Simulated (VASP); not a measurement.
# Mg2Zr (Fd-3m) in VASP: single point with PBEsol

Aim: the single point of Mg2Zr with PBEsol.

All numbers are computed with VASP 6.6.1; they aren't measurements. Logs are shortened: lines on timing, memory, paths and dates and some standing lists are left out, and cuts for length are marked.

### 1 The cell of the first run

The structure is cubic, space group Fd-3m (No. 227). Conventional cell: a = 7.443 Å, b = 7.443 Å, c = 7.443 Å, α = 90.00°, β = 90.00°, γ = 90.00°. Zr (site symmetry -43m) has 12 Mg at 3.09 Å and 4 Zr at 3.22 Å within 4.1 Å. Mg (site symmetry -3m) has 6 Mg at 2.63 Å and 6 Zr at 3.09 Å within 3.5 Å.

### 2 Single point, PBEsol

Input file POSCAR:

```
Mg2Zr
1.0
    0.0000000000      3.7213720000      3.7213720000
    3.7213720000      0.0000000000      3.7213720000
    3.7213720000      3.7213720000      0.0000000000
Zr Mg
2 4
Direct
    0.0000000000      0.0000000000      0.0000000000
    0.2500000000      0.2500000000      0.2500000000
    0.6250000000      0.6250000000      0.6250000000
    0.1250000000      0.6250000000      0.6250000000
    0.6250000000      0.6250000000      0.1250000000
    0.6250000000      0.1250000000      0.6250000000
```

Input file INCAR.step1:

```
SYSTEM = Mg2Zr
PREC = Accurate
ENCUT = 520
EDIFF = 1E-6
ISMEAR = 0
SIGMA = 0.2484
LREAL = .FALSE.
LASPH = .TRUE.
NELM = 120
ALGO = Normal
ISIF = 2
LWAVE = .FALSE.
LCHARG = .TRUE.
LMAXMIX = 4
GGA = PS
NBANDS = 25
GGA_COMPAT = .FALSE.
NEDOS = 2001
LORBIT = 11
```

Input file KPOINTS.step1:

```
Automatic mesh
0
G
  8 8 8
  0 0 0
```

Input file INCAR.step2:

```
SYSTEM = Mg2Zr
PREC = Accurate
ENCUT = 520
EDIFF = 1E-6
ISMEAR = -5
SIGMA = 0.2484
LREAL = .FALSE.
LASPH = .TRUE.
NELM = 120
ALGO = Normal
ISIF = 2
LWAVE = .FALSE.
LCHARG = .FALSE.
LMAXMIX = 4
GGA = PS
LORBIT = 10
NEDOS = 2001
ICHARG = 11
GGA_COMPAT = .FALSE.
```

Input file KPOINTS.step2:

```
Automatic mesh
0
G
  12 12 12
  0 0 0
```

Potentials or basis: VASP PAW PBE potentials, release 64 (Zr_sv, Mg).

The run is started by

```console
cat potpaw_PBE.64/Zr_sv/POTCAR potpaw_PBE.64/Mg/POTCAR > POTCAR
cp INCAR.step1 INCAR
cp KPOINTS.step1 KPOINTS
mpirun -np 1 vasp_std > vasp.out
cp INCAR.step2 INCAR
cp KPOINTS.step2 KPOINTS
mpirun -np 1 vasp_std > vasp.out
```

OUTCAR:

```text
SYSTEM = Mg2Zr
   PREC = Accurate
   ENCUT = 520
   EDIFF = 1E-6
   ISMEAR = -5
   LREAL = .FALSE.
   LASPH = .TRUE.
   NELM = 120
   ISIF = 2
   GGA = PS
   LORBIT = 10
   ICHARG = 11

 ion  position               nearest neighbor table
   1  0.000  0.000  0.000-   4 3.09   6 3.09   6 3.09   3 3.09   4 3.09   5 3.09   3 3.09   4 3.09
                             6 3.09   3 3.09   5 3.09   5 3.09   2 3.22   2 3.22   2 3.22   2 3.22
   2  0.250  0.250  0.250-   4 3.09   6 3.09   5 3.09   3 3.09   4 3.09   6 3.09   3 3.09   4 3.09
                             5 3.09   3 3.09   5 3.09   6 3.09   1 3.22   1 3.22   1 3.22   1 3.22
   3  0.625  0.625  0.625-   4 2.63   5 2.63   6 2.63   5 2.63   6 2.63   4 2.63   1 3.09   2 3.09
                             1 3.09   2 3.09   1 3.09   2 3.09
   4  0.125  0.625  0.625-   3 2.63   5 2.63   6 2.63   3 2.63   5 2.63   6 2.63   1 3.09   2 3.09
                             2 3.09   1 3.09   2 3.09   1 3.09
   5  0.625  0.625  0.125-   3 2.63   3 2.63   4 2.63   6 2.63   6 2.63   4 2.63   1 3.09   2 3.09
                             1 3.09   2 3.09   1 3.09   2 3.09
   6  0.625  0.125  0.625-   3 2.63   5 2.63   3 2.63   4 2.63   5 2.63   4 2.63   1 3.09   2 3.09
                             1 3.09   2 3.09   1 3.09   2 3.09

  LATTYP: Found a face centered cubic cell.
 ALAT       =     7.4427440000

  Lattice vectors:

 A1 = (   0.0000000000,   3.7213720000,   3.7213720000)
 A2 = (   3.7213720000,   0.0000000000,   3.7213720000)
 A3 = (   3.7213720000,   3.7213720000,   0.0000000000)

Analysis of symmetry for initial positions (statically):
=====================================================================
 Subroutine PRICEL returns:
 Original cell was already a primitive cell.

 Routine SETGRP: Setting up the symmetry group for a
 face centered cubic supercell.

 Subroutine GETGRP returns: Found 48 space group operations
 (whereof 24 operations were pure point group operations)
 out of a pool of 48 trial point group operations.

The static configuration has the point symmetry T_d .
 The point group associated with its full space group is O_h .

Analysis of symmetry for dynamics (positions and initial velocities):
=====================================================================
 Subroutine PRICEL returns:
 Original cell was already a primitive cell.

 Routine SETGRP: Setting up the symmetry group for a
 face centered cubic supercell.

 Subroutine GETGRP returns: Found 48 space group operations
 (whereof 24 operations were pure point group operations)
 out of a pool of 48 trial point group operations.

The dynamic configuration has the point symmetry T_d .
 The point group associated with its full space group is O_h .

 Subroutine INISYM returns: Found 48 space group operations
 (whereof 24 operations are pure point group operations),
 and found     1 'primitive' translations

----------------------------------------------------------------------------------------

                                     Primitive cell

  volume of cell :     103.0717

  direct lattice vectors                    reciprocal lattice vectors
     0.000000000  3.721372000  3.721372000    -0.134359048  0.134359048  0.134359048
     3.721372000  0.000000000  3.721372000     0.134359048 -0.134359048  0.134359048
     3.721372000  3.721372000  0.000000000     0.134359048  0.134359048 -0.134359048

  length of vectors
     5.262814753  5.262814753  5.262814753     0.232716698  0.232716698  0.232716698

  position of ions in fractional coordinates (direct lattice)
     0.000000000  0.000000000  0.000000000
     0.250000000  0.250000000  0.250000000
     0.625000000  0.625000000  0.625000000
     0.125000000  0.625000000  0.625000000
     0.625000000  0.625000000  0.125000000
     0.625000000  0.125000000  0.625000000

  ion indices of the primitive-cell ions
   primitive index   ion index
                 1           1
                 2           2
                 3           3
                 4           4
                 5           5
                 6           6

----------------------------------------------------------------------------------------

 KPOINTS: Automatic mesh

Automatic generation of k-mesh.
 Grid dimensions read from file:
 generate k-points for:   12   12   12

 Generating k-lattice:

  Cartesian coordinates                     Fractional coordinates (reciprocal lattice)
    -0.011196587  0.011196587  0.011196587     0.083333333  0.000000000  0.000000000
     0.011196587 -0.011196587  0.011196587     0.000000000  0.083333333  0.000000000
     0.011196587  0.011196587 -0.011196587     0.000000000  0.000000000  0.083333333

  Length of vectors
     0.019393058  0.019393058  0.019393058

  Shift w.r.t. Gamma in fractional coordinates (k-lattice)
     0.000000000  0.000000000  0.000000000

 TETIRR: Found    247 inequivalent tetrahedra from    10368

 Subroutine IBZKPT returns following result:
 ===========================================

 Found     72 irreducible k-points:

 Following reciprocal coordinates:
            Coordinates               Weight
  0.000000  0.000000  0.000000      1.000000
  0.083333  0.000000  0.000000      8.000000
  0.166667  0.000000  0.000000      8.000000
  0.250000  0.000000  0.000000      8.000000
  0.333333  0.000000  0.000000      8.000000
  0.416667  0.000000  0.000000      8.000000
[... 16 lines left out ...]
  0.500000  0.166667  0.000000     24.000000
 -0.416667  0.166667  0.000000     24.000000
 [... further k-points ...]
   k-points           NKPTS =     72   k-points in BZ     NKDIM =     72   number of bands    NBANDS=     20
   number of dos      NEDOS =   2001   number of ions     NIONS =      6
   total plane-waves  NPLWV =  64000
   dimension x,y,z NGX =    40 NGY =   40 NGZ =   40
   dimension x,y,z NGXF=    80 NGYF=   80 NGZF=   80
   ions per type =               2   4
   NGX,Y,Z   is equivalent  to a cutoff of  12.64, 12.64, 12.64 a.u.
   NGXF,Y,Z  is equivalent  to a cutoff of  25.27, 25.27, 25.27 a.u.
 SYSTEM =  Mg2Zr
   PREC   = accura    normal or accurate (medium, high low for compatibility)
   ISTART =      0    job   : 0-new  1-cont  2-samecut
   ICHARG =     11    charge: 1-file 2-atom 10-const
   ISPIN  =      1    spin polarized calculation?
   LNONCOLLINEAR =      F non collinear calculations
   LSORBIT =      F    spin-orbit coupling
   LASPH  =      T    aspherical Exc in radial PAW
   ENCUT  =  520.0 eV  38.22 Ry    6.18 a.u.   9.79  9.79  9.79*2*pi/ulx,y,z
   NELM   =    120;   NELMIN=  2; NELMDL=  0     # of ELM steps
   EDIFF  = 0.1E-05   stopping-criterion for ELM
   LREAL  =      F    real-space projection
   EDIFFG = 0.1E-04   stopping-criterion for IOM
   NSW    =      0    number of steps for IOM
   IBRION =     -1    ionic relax: 0-MD 1-quasi-New 2-CG
   NFREE  =      0    steps in history (QN), initial steepest desc. (CG)
   ISIF   =      2    stress and relaxation
   ISYM   =      2    0-nonsym 1-usesym 2-fastsym
   POTIM  = 0.5000    time-step for ionic-motion
   TEBEG  =    0.0;   TEEND  =   0.0 temperature during run
   PSTRESS=    0.0 pullay stress
   NELECT =      32.0000    total number of electrons
   NUPDOWN=      -1.0000    fix difference up-down
   EMIN   =  10.00;   EMAX   =-10.00  energy-range for DOS
   EFERMI =   0.00;   METHOD = LEGACY
   ISMEAR =    -5;   SIGMA  =   0.25  broadening in eV -4-tet -1-fermi 0-gaus
   EFERMI_NEDOS =   21; number of points for ismear=-14 and -15
   IALGO  =     38    algorithm
   IMIX   =      4    mixing-type and parameters
     AMIX     =   0.40;   BMIX     =  1.00
     AMIX_MAG =   1.60;   BMIX_MAG =  1.00
  volume/ion in A,a.u.               =      17.18       115.93
  Fermi-wavevector in a.u.,A,eV,Ry     =   1.108524  2.094806 16.719183  1.228825
  Thomas-Fermi vector in A             =   2.245052
   LORBIT       =     10    0 simple, 1 ext, 2 COOP (PROOUT), +10 PAW based schemes
   GGA     = PS    functional components
   LHFCALC =     F    Hartree Fock is set to
   AEXX    =    0.0000 exact exchange contribution
   IVDW    =     0    specifies the selected vdW correction
   LEPSILON=     F    determine dielectric tensor
   LRPA    =     F    only Hartree local field effects (RPA)
 non-spin polarized calculation
 Fermi weights with tetrahedron method with Bloechl corrections
  energy-cutoff  :      520.00
  volume of cell :      103.07
 maximum number of plane-waves:      2798

 number of electron      31.9999999 magnetization

 Free energy of the ion-electron system (eV)
  ---------------------------------------------------
  ext. energy  EPLUGINS =         0.00000000
  ---------------------------------------------------
  free energy    TOTEN  =       -22.53520197 eV

  energy without entropy =      -22.53520197  energy(sigma->0) =      -22.53520197

 E-fermi :   6.6188     XC(G=0): -10.6553

 val. band max:        6.6354988349   @ k =   0.5000   0.2500   0.0000
 cond. band min:       6.5946023868   @ k =  -0.0833   0.0833   0.0000
 fundamental gap:     -0.0408964481
 Fermi energy:         6.6188266981

 k-point     1 :       0.0000    0.0000    0.0000
  band No.  band energies     occupation
      1     -41.5942      2.00000
      2     -41.5040      2.00000
      3     -19.7921      2.00000
      4     -19.7921      2.00000
      5     -19.7921      2.00000
      6     -19.5376      2.00000
[... 12 lines left out ...]
     19       8.4985      0.00000
     20       9.9334      0.00000
[... 507 lines left out ...]
 k-point    24 :      -0.4167    0.1667    0.0000
  band No.  band energies     occupation
      1     -41.5680      2.00000
      2     -41.5303      2.00000
      3     -19.8460      2.00000
      4     -19.8274      2.00000
      5     -19.7570      2.00000
      6     -19.5779      2.00000
[... 12 lines left out ...]
     19       8.0359      0.00000
     20       8.5752      0.00000

 [... further k-points ...]

------------------------ aborting loop because EDIFF is reached ----------------------------------------

  FORCE on cell =-STRESS in cart. coord.  units (eV):
  Direction    XX          YY          ZZ          XY          YZ          ZX
  --------------------------------------------------------------------------------------
  -------------------------------------------------------------------------------------
  Total       13.6799946     13.6799946     13.6799946      0.0000000      0.0000000      0.0000000
  in kB      212.6460188    212.6460188    212.6460188      0.0000000      0.0000000      0.0000000
  external PRESSURE =     212.6460188 kB  Pullay stress =       0.0000000 kB

 VOLUME and BASIS-vectors are now :
 -----------------------------------------------------------------------------
  energy-cutoff  :      520.00
  volume of cell :      103.07
      direct lattice vectors                 reciprocal lattice vectors
     0.000000000  3.721372000  3.721372000    -0.134359048  0.134359048  0.134359048
     3.721372000  0.000000000  3.721372000     0.134359048 -0.134359048  0.134359048
     3.721372000  3.721372000  0.000000000     0.134359048  0.134359048 -0.134359048

 POSITION                                       TOTAL-FORCE (eV/Angst)
 -----------------------------------------------------------------------------------
      0.00000      0.00000      0.00000        -0.000000     -0.000000     -0.000000
      1.86069      1.86069      1.86069         0.000000      0.000000      0.000000
      4.65172      4.65172      4.65172        -0.000000      0.000000     -0.000000
      4.65172      2.79103      2.79103        -0.000000      0.000000     -0.000000
      2.79103      2.79103      4.65172        -0.000000      0.000000     -0.000000
      2.79103      4.65172      2.79103        -0.000000      0.000000     -0.000000
 -----------------------------------------------------------------------------------
    total drift:                               -0.000000     -0.000000      0.000000

  FREE ENERGIE OF THE ION-ELECTRON SYSTEM (eV)
  ---------------------------------------------------
  free  energy   TOTEN  =       -22.5352019702 eV

  energy  without entropy=      -22.5352019702  energy(sigma->0) =      -22.53520197

 total charge

# of ion       s       p       d       tot
------------------------------------------
    1        2.211   5.955   1.705   9.871
    2        2.211   5.955   1.705   9.871
    3        0.262   0.235   0.026   0.523
    4        0.262   0.235   0.026   0.523
    5        0.262   0.235   0.026   0.523
    6        0.262   0.235   0.026   0.523
--------------------------------------------------
tot          5.470  12.849   3.513  21.833
```

Run time: 4.6 min. Hardware: 1 thread of Intel Xeon 8481C, shared host; peak memory 0.32 GiB.

Results:

| Item | Value |
| --- | --- |
| Valence electrons inside the program's atomic spheres | Zr 9.87; Mg 0.52 |

Levels at points of the mesh, in eV from the Fermi level:
```
           k point  band 14  band 15  band 16  band 17  band 18  band 19
(0.00, 0.00, 0.00)    -1.07    -1.06    -1.06    -1.06    -0.92     1.88
(0.50, 0.00, 0.00)    -0.64    -0.56    -0.56     0.16     0.16     1.97
(0.50, 0.50, 0.00)    -1.55     0.16     0.16     0.45     0.45     1.69
```

Caveat: the PAW data sets were made with another functional, which shifts forces and pressure a little.
